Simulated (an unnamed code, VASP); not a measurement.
## Si in VASP and in the unnamed code

Contents of POSCAR:

```
Si
1.0
    4.1384610280      0.0000000000      0.0000000000
   -2.0692305140      3.5840123828      0.0000000000
    0.0000000000      0.0000000000      6.3418199252
Si
4
Direct
    0.3333333333      0.6666666667      0.0630908785
    0.6666666667      0.3333333333      0.5630908785
    0.3333333333      0.6666666667      0.4369091215
    0.6666666667      0.3333333333      0.9369091215
```

File INCAR.step1:

```
SYSTEM = Si
PREC = Accurate
ENCUT = 520
ISMEAR = 0
SIGMA = 0.05
LREAL = .False.
LASPH = .True.
NELM = 100
NBANDS = 16
GGA = PE
ALGO = Normal
EDIFF = 1E-4
LWAVE = .True.
LCHARG = .False.
```

Contents of INCAR.step2:

```
SYSTEM = Si
PREC = Accurate
ENCUT = 520
EDIFF = 1E-6
ISMEAR = 0
SIGMA = 0.05
LREAL = .False.
LASPH = .True.
NELM = 100
ALGO = Normal
ISIF = 2
LWAVE = .False.
LCHARG = .False.
METAGGA = R2SCAN
LMIXTAU = .True.
NBANDS = 16
ISTART = 1
```

File KPOINTS:

```
regular mesh
0
Gamma
  12 12 4
  0 0 0
```

Input for the unnamed code:

```yaml
crystal:
  lattice:
    - [4.138461028, 0.0, 0.0]
    - [-2.069230514, 3.5840123828, 0.0]
    - [0.0, 0.0, 6.3418199252]
  atoms:
    - { symbol: Si, position: [0.3333333333, 0.6666666667, 0.0630908785] }
    - { symbol: Si, position: [0.6666666667, 0.3333333333, 0.5630908785] }
    - { symbol: Si, position: [0.3333333333, 0.6666666667, 0.4369091215] }
    - { symbol: Si, position: [0.6666666667, 0.3333333333, 0.9369091215] }
basis:
  ecutwfc: 500
kpoints:
  mp_grid: { grid: [12, 12, 4] }
hamiltonian:
  xc: r2scan
scf:
  occupations: { method: gaussian, width: 0.05 }
output:
  forces: true
  stress: true
  eigenvalues: true
  write_density: true
  write_potential: true
  elf: true
  volumetric_format: npy
```

Change from the starting cell: strain +0.080 along x and y, +0.000 along z, atoms carried along.

Alike in both runs: task single point; functional r2SCAN; k mesh 12 × 12 × 4; occupations gaussian, width 0.05 eV; no spin polarisation.

|  | VASP | unnamed code |
| --- | --- | --- |
| version | VASP 6.6.1 | unnamed code |
| potentials or method | VASP PAW PBE potentials, release 64 (Si) | scalar-relativistic, plane waves, PAW |
| plane-wave cutoff (eV) | 520 | 500 |
| valence electrons in the cell | 16 | 16 |

The unnamed code gave:

- gap on the k mesh at the Fermi level (eV): 0.11
- least direct gap on the mesh (eV): 0.11
- pressure (GPa): -10.0
- traceless stress, the component that is largest in VASP (GPa): 8.45
- rms of the force components (eV/Å): 0.315

**Question.** What did VASP give for the same quantities?

**Answer.** gap on the k mesh at the Fermi level (eV): 0.11; least direct gap on the mesh (eV): 0.11; pressure (GPa): -10.2; traceless stress, the component that is largest in VASP (GPa): 8.46; rms of the force components (eV/Å): 0.310.

VASP's potentials were made for PBE, not for r2SCAN. Atom by atom the forces differ by 0.004 eV/Å (rms over components).

Time and hardware:

- unnamed code: 2.9 s of wall time on 2 threads of an Intel Xeon 6975P-C (Granite Rapids), started by `dft run input.yaml --threads 2 --pin off --max-ram 5120MiB --backend cpu --events-out ev --progress --plain --runs-dir out`.

Each time is that of a single run on a host shared with other jobs, which can slow it. A time includes anything else that the run computed. The unnamed code was a development build. These times show the scale of the cost.
